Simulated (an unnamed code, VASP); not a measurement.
## BN in VASP and in the unnamed code

POSCAR

```
BN
1.0
    0.0087291298      1.7458259515      1.7458259515
    1.7458259515      0.0087291298      1.7458259515
    1.7545550812      1.7545550812     -0.0000000001
B N
1 1
Direct
    0.0000000000      0.0000000000      0.0000000000
    0.5000000000      0.5000000000      0.5000000000
```

The input INCAR.step1:

```
ALGO     = Normal         # electronic algorithm
EDIFF    = 1E-4           # SCF threshold, eV
ENCUT    = 520            # plane-wave cutoff, eV
GGA      = PE             # functional
ISMEAR   = 0              # smearing method
LASPH    = True           # aspherical terms in the spheres
LCHARG   = False          # write CHGCAR
LREAL    = False          # projectors in reciprocal space
LWAVE    = True           # write WAVECAR
NBANDS   = 11             # bands
NELM     = 60             # most SCF steps
PREC     = Accurate       # precision mode
SIGMA    = 0.01           # smearing width, eV
```

The input INCAR.step2:

```
ALGO     = Normal         # electronic algorithm
EDIFF    = 1E-6           # SCF threshold, eV
ENCUT    = 520            # plane-wave cutoff, eV
ISIF     = 2              # what is computed and relaxed
ISMEAR   = 0              # smearing method
ISTART   = 1            
LASPH    = True           # aspherical terms in the spheres
LCHARG   = False          # write CHGCAR
LMIXTAU  = True         
LREAL    = False          # projectors in reciprocal space
LWAVE    = False          # write WAVECAR
METAGGA  = R2SCAN         # meta-GGA
NBANDS   = 11             # bands
NELM     = 60             # most SCF steps
PREC     = Accurate       # precision mode
SIGMA    = 0.01           # smearing width, eV
```

Contents of KPOINTS:

```
k-points
0
Gamma
  12 12 12
```

Input for the unnamed code:

```yaml
crystal:
  lattice:
    - [0.0087291298, 1.7458259515, 1.7458259515]
    - [1.7458259515, 0.0087291298, 1.7458259515]
    - [1.7545550812, 1.7545550812, -1.0e-10]
  atoms:
    - { symbol: B, position: [0.0, 0.0, 0.0] }
    - { symbol: "N", position: [0.5, 0.5, 0.5] }
kpoints:
  mp_grid: { grid: [12, 12, 12] }
  band_path:
    path:
      - [0.0, 0.0, 0.0]
      - [0.5, 0.0, 0.5]
      - [0.625, 0.25, 0.625]
      - [0.375, 0.375, 0.75]
      - [0.5, 0.5, 0.5]
      - [0.5, 0.25, 0.75]
      - [0.166667, 0.166667, 0.333333]
      - [0.5, 0.5, 0.0]
    npoints: 1
hamiltonian:
  xc: r2scan
scf:
  occupations: { method: fixed }
  n_extra_bands: 4
output:
  forces: true
  stress: true
  eigenvalues: true
  write_density: true
  write_potential: true
  elf: true
  volumetric_format: npy
```

Change from the starting cell: shear_xy strain +1.0%.

Alike in both runs: task single point; functional r2SCAN; k mesh 12 × 12 × 12; no spin polarisation.

|  | VASP | unnamed code |
| --- | --- | --- |
| version | VASP 6.6.1 | unnamed code |
| potentials or method | VASP PAW PBE potentials, release 64 (B, N) | plane waves, PAW |
| plane-wave cutoff (eV) | 520 | 500 |
| occupations | gaussian, width 0.01 eV | fixed |
| valence electrons in the cell | 8 | 8 |

The unnamed code gave:

| Quantity | Value |
| --- | --- |
| gap on the k mesh at the Fermi level (eV) | 1.25 |
| pressure (GPa) | 0.1 |
| traceless stress, the component that is largest in VASP (GPa) | -6.65 |

Q: Which values does VASP return?

A: gap on the k mesh at the Fermi level (eV): 1.24; pressure (GPa): 0.4; traceless stress, the component that is largest in VASP (GPa): -6.65.

VASP's potentials were made for PBE, not for r2SCAN.

How long it took:

|  | VASP | unnamed code |
| --- | --- | --- |
| wall time | not given | 3.2 s |
| run on | 1 core | 2 threads |
| processor | Intel Xeon Platinum 8259CL (Skylake/Cascade Lake) | Arm Neoverse V1 |
| launch command | `mpirun -np 1 vasp_std > vasp.out` | `dft run input.yaml --threads 2 --pin off --max-ram 2211MiB --backend cpu --events-out ev --progress --plain --runs-dir out` |

Each run was timed once on a shared host, so it is rough. A time includes anything else that the run computed. The unnamed code was a development build. These times show the scale of the cost.
